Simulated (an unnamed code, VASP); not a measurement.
## TiNi in VASP and in the unnamed code

```
CELL_PARAMETERS angstrom
2.98858 0.00000 0.00000
0.00000 2.98858 0.00000
0.00000 0.00000 2.98858
ATOMIC_POSITIONS crystal
Ti 0.50000 0.50000 0.50000
Ni 0.00000 0.00000 0.00000
```

Alike in both runs: functional r2SCAN; k mesh 14 × 14 × 14; occupations gaussian, width 0.1 eV; collinear spin.

The unnamed code relaxed the structure, and its values are those at the end. VASP's run is a single point on that final structure, the one shown.

```csv
,VASP,unnamed code
version,VASP 6.6.1,unnamed code
potentials or method,"VASP PAW PBE potentials, release 64 (Ti_sv, Ni)","scalar-relativistic, plane waves, PAW"
plane-wave cutoff (eV),520,500
valence electrons in the cell,22,30
```

The unnamed code gave:

- gap on the k mesh at the Fermi level (eV): none
- pressure (GPa): 0.0
- net moment per atom (μB): 0.00

Q: Estimate VASP's values.

A: gap on the k mesh at the Fermi level (eV): none; pressure (GPa): 0.5; net moment per atom (μB): 0.00.

VASP's potentials were made for PBE, not for r2SCAN. A gap of «none» marks a metal or a gap that the smearing closes. The functional is the same, so the differences come from potentials, cutoffs and numerics. VASP's potentials hold 22 valence electrons a cell and the unnamed code's 30, so a difference there can come from the potentials and not from the codes. The unnamed code's warnings: seeded moment not kept.

How long it took:

|  | VASP | unnamed code |
| --- | --- | --- |
| wall time | not given | 215 s |
| run on | 1 core | 1 thread |
| processor | Intel Xeon 8259CL | Intel Xeon at 2.5 GHz (Skylake/Cascade Lake) |
| launch command | `mpirun -np 1 vasp_std > vasp.out` | `dft run input.yaml --threads 1 --pin off --max-ram 2560MiB --backend cpu --events-out ev --progress --plain --runs-dir out` |

Each time is that of a single run on a shared host, so it is rough. The unnamed code's time covers its whole relaxation, of 3 steps. The unnamed code was a development build.
